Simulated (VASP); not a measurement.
# MoS2 in VASP: single point with PBEsol

Aim: the single point of MoS2 with PBEsol.

Everything below comes from runs of VASP 6.6.1. Logs are shortened: lines on timing, memory, paths and dates and some standing lists are left out, and cuts for length are marked.

## Step 1: The cell of the first run

The cell holds a slab with vacuum, 3 atoms: a = 3.205 Å, b = 3.205 Å, c = 24.520 Å, α = 90.00°, β = 90.00°, γ = 120.00°.

## Step 2: Single point, PBEsol

INCAR

```
  PREC = Accurate
  ENCUT = 400
  EDIFF = 1E-6
  ISMEAR = 0
  SIGMA = 0.04
  LREAL = F
  LASPH = T
  NELM = 120
  ALGO = Normal
  ISIF = 2
  LWAVE = F
  LCHARG = F
  LDIPOL = T
  IDIPOL = 3
  DIPOL = 0.5 0.5 0.371
  GGA = PS
  NBANDS = 20
  GGA_COMPAT = F
  NELMDL = -8
```

KPOINTS

```
Automatic mesh
0
Gamma
  12 12 1
```

POSCAR

```
MoS2
1.0
    3.2045816251      0.0000000000      0.0000000000
   -1.6022908126      2.7752490958      0.0000000000
    0.0000000000      0.0000000000     24.5200000000
S Mo
2 1
Direct
    0.6666666667      0.3333333333      0.3079228098
    0.6666666667      0.3333333333      0.4339579057
    0.3333333333      0.6666666667      0.3709630698
```

Potentials or basis: VASP PAW PBE potentials, release 64 (S, Mo_sv).

Started as:

```sh
cat potpaw_PBE.64/S/POTCAR potpaw_PBE.64/Mo_sv/POTCAR > POTCAR
mpirun -np 1 vasp_std > vasp.out
```

OUTCAR:

```text
PREC = Accurate
   ENCUT = 400
   EDIFF = 1E-6
   ISMEAR = 0
   LREAL = F
   LASPH = T
   NELM = 120
   ISIF = 2
   GGA = PS
   NELMDL = -8

 ion  position               nearest neighbor table
   1  0.667  0.333  0.308-   3 2.41   3 2.41   3 2.41
   2  0.667  0.333  0.434-   3 2.41   3 2.41   3 2.41
   3  0.333  0.667  0.371-   2 2.41   2 2.41   2 2.41   1 2.41   1 2.41   1 2.41

  LATTYP: Found a hexagonal cell.
 ALAT       =     3.2045816251
 C/A-ratio  =     7.6515448407

  Lattice vectors:

 A1 = (   3.2045816251,   0.0000000000,   0.0000000000)
 A2 = (  -1.6022908126,   2.7752490958,   0.0000000000)
 A3 = (   0.0000000000,   0.0000000000,  24.5200000000)

Analysis of symmetry for initial positions (statically):
=====================================================================
 Subroutine PRICEL returns:
 Original cell was already a primitive cell.

 Routine SETGRP: Setting up the symmetry group for a
 hexagonal supercell.

 Subroutine GETGRP returns: Found  6 space group operations
 (whereof  6 operations were pure point group operations)
 out of a pool of 24 trial point group operations.

The static configuration has the point symmetry C_3v.

Analysis of symmetry for dynamics (positions and initial velocities):
=====================================================================
 Subroutine PRICEL returns:
 Original cell was already a primitive cell.

 Routine SETGRP: Setting up the symmetry group for a
 hexagonal supercell.

 Subroutine GETGRP returns: Found  6 space group operations
 (whereof  6 operations were pure point group operations)
 out of a pool of 24 trial point group operations.

The dynamic configuration has the point symmetry C_3v.

 Subroutine INISYM returns: Found  6 space group operations
 (whereof  6 operations are pure point group operations),
 and found     1 'primitive' translations

----------------------------------------------------------------------------------------

                                     Primitive cell

  volume of cell :     218.0689

  direct lattice vectors                    reciprocal lattice vectors
     3.204581625  0.000000000  0.000000000     0.312053215  0.180164008  0.000000000
    -1.602290813  2.775249096  0.000000000     0.000000000  0.360328016  0.000000000
     0.000000000  0.000000000 24.520000000     0.000000000  0.000000000  0.040783034

[... 82 lines left out ...]
   NSW    =      0    number of steps for IOM
   IBRION =     -1    ionic relax: 0-MD 1-quasi-New 2-CG
   NFREE  =      0    steps in history (QN), initial steepest desc. (CG)
   ISIF   =      2    stress and relaxation
   ISYM   =      2    0-nonsym 1-usesym 2-fastsym
   POTIM  = 0.5000    time-step for ionic-motion
   TEBEG  =    0.0;   TEEND  =   0.0 temperature during run
   PSTRESS=    0.0 pullay stress
   NELECT =      26.0000    total number of electrons
   NUPDOWN=      -1.0000    fix difference up-down
   EMIN   =  10.00;   EMAX   =-10.00  energy-range for DOS
   EFERMI =   0.00;   METHOD = LEGACY
   ISMEAR =     0;   SIGMA  =   0.04  broadening in eV -4-tet -1-fermi 0-gaus
   EFERMI_NEDOS =   21; number of points for ismear=-14 and -15
   IALGO  =     38    algorithm
   IMIX   =      4    mixing-type and parameters
     AMIX     =   0.40;   BMIX     =  1.00
     AMIX_MAG =   1.60;   BMIX_MAG =  1.00
  volume/ion in A,a.u.               =      72.69       490.53
  Fermi-wavevector in a.u.,A,eV,Ry     =   0.805752  1.522650  8.833394  0.649236
  Thomas-Fermi vector in A             =   1.914056
   LORBIT       =      0    0 simple, 1 ext, 2 COOP (PROOUT), +10 PAW based schemes
   GGA     = PS    functional components
   LHFCALC =     F    Hartree Fock is set to
   AEXX    =    0.0000 exact exchange contribution
   IVDW    =     0    specifies the selected vdW correction
   LEPSILON=     F    determine dielectric tensor
   LRPA    =     F    only Hartree local field effects (RPA)
 non-spin polarized calculation
 Gauss-broadening in eV      SIGMA  =   0.04
  energy-cutoff  :      400.00
  volume of cell :      218.07
 maximum number of plane-waves:      4004
 NGX is ok and might be reduce to    24
   NGX = 11   NGY = 11   NGZ = 79

 dipolmoment           0.000000      0.000000     -0.000153 electrons x Angstroem

 number of electron      25.9999999 magnetization

 dipolmoment           0.000000      0.000000      0.000044 electrons x Angstroem

 Free energy of the ion-electron system (eV)
  ---------------------------------------------------
  ext. energy  EPLUGINS =         0.00000000
  ---------------------------------------------------
  free energy    TOTEN  =       -23.38541231 eV

  energy without entropy =      -23.38541231  energy(sigma->0) =      -23.38541231

 E-fermi :  -2.5612     XC(G=0):  -3.1125

 val. band max:       -2.7470547566   @ k =   0.0000   0.0000   0.0000
 cond. band min:      -1.3018245506   @ k =   0.3333   0.3333   0.0000
 fundamental gap:      1.4452302061
 Fermi energy:        -2.5612220954

 k-point     1 :       0.0000    0.0000    0.0000
  band No.  band energies     occupation
      1     -63.6244      2.00000
      2     -37.7928      2.00000
      3     -37.6058      2.00000
      4     -37.6058      2.00000
      5     -16.8920      2.00000
      6     -15.5284      2.00000
[... 426 lines left out ...]
     19       4.7823      0.00000
     20       6.7587      0.00000

------------------------ aborting loop because EDIFF is reached ----------------------------------------

 vacuum level on the upper side and lower side of the slab       (xc-potential included)        -0.012        -0.013

  FORCE on cell =-STRESS in cart. coord.  units (eV):
  Direction    XX          YY          ZZ          XY          YZ          ZX
  --------------------------------------------------------------------------------------
  -------------------------------------------------------------------------------------
  Total       -2.0714397     -2.0714397     -0.5851289      0.0000000      0.0000000     -0.0000000
  in kB      -15.2191045    -15.2191045     -4.2990091      0.0000000      0.0000000     -0.0000000
  external PRESSURE =     -11.5790727 kB  Pullay stress =       0.0000000 kB

 VOLUME and BASIS-vectors are now :
 -----------------------------------------------------------------------------
  energy-cutoff  :      400.00
  volume of cell :      218.07
      direct lattice vectors                 reciprocal lattice vectors
     3.204581625  0.000000000  0.000000000     0.312053215  0.180164008  0.000000000
    -1.602290813  2.775249096  0.000000000     0.000000000  0.360328016  0.000000000
     0.000000000  0.000000000 24.520000000     0.000000000  0.000000000  0.040783034

 POSITION                                       TOTAL-FORCE (eV/Angst)
 -----------------------------------------------------------------------------------
      1.60229      0.92508      7.55027         0.000000     -0.000000      0.161374
      1.60229      0.92508     10.64065        -0.000000      0.000000     -0.145101
     -0.00000      1.85017      9.09601        -0.000000      0.000000     -0.016273
 -----------------------------------------------------------------------------------
    total drift:                                0.000000      0.000000      0.000821

  FREE ENERGIE OF THE ION-ELECTRON SYSTEM (eV)
  ---------------------------------------------------
  free  energy   TOTEN  =       -23.3854123097 eV

  energy  without entropy=      -23.3854123097  energy(sigma->0) =      -23.38541231

 vacuum level on the upper side and lower side of the slab         3.089         3.091
```

OSZICAR:

```text
N       E                     dE             d eps       ncg     rms          rms(c)
DAV:   1     0.124339036996E+03    0.12434E+03   -0.12093E+04  1064   0.816E+02
DAV:   2    -0.148255294234E+02   -0.13916E+03   -0.13657E+03  1040   0.199E+02
DAV:   3    -0.248141306755E+02   -0.99886E+01   -0.99273E+01  1032   0.484E+01
[... 18 lines left out ...]
DAV:  22    -0.233853951115E+02   -0.16785E-04   -0.37211E-07   792   0.195E-03    0.178E-03
DAV:  23    -0.233854054261E+02   -0.10315E-04   -0.21499E-07   668   0.152E-03    0.926E-04
DAV:  24    -0.233854100951E+02   -0.46691E-05   -0.13431E-07   700   0.109E-03    0.330E-04
DAV:  25    -0.233854119584E+02   -0.18632E-05   -0.54905E-08   620   0.573E-04    0.116E-04
DAV:  26    -0.233854123097E+02   -0.35129E-06   -0.64368E-09   548   0.300E-04
   1 F= -.23385412E+02 E0= -.23385412E+02  d E =-.662948E-13
```

It took 77 s on 1 thread of Intel Xeon Platinum 8259CL at 2.50GHz (Skylake/Cascade Lake), shared host; peak memory 0.28 GiB.

What came out:

| Property | Result |
| --- | --- |
| Free energy | -23.3854 eV |
| Largest force | 0.161 eV/Å |
| Band gap on the k mesh | 1.45 eV (least direct gap 1.59 eV) |

Forces in eV/Å, atoms in the order of the input:
```
S    0.000  0.000  0.161
S    0.000  0.000 -0.145
Mo   0.000  0.000 -0.016
```

Caveat: the PAW data sets were made with another functional, which shifts forces and pressure a little.
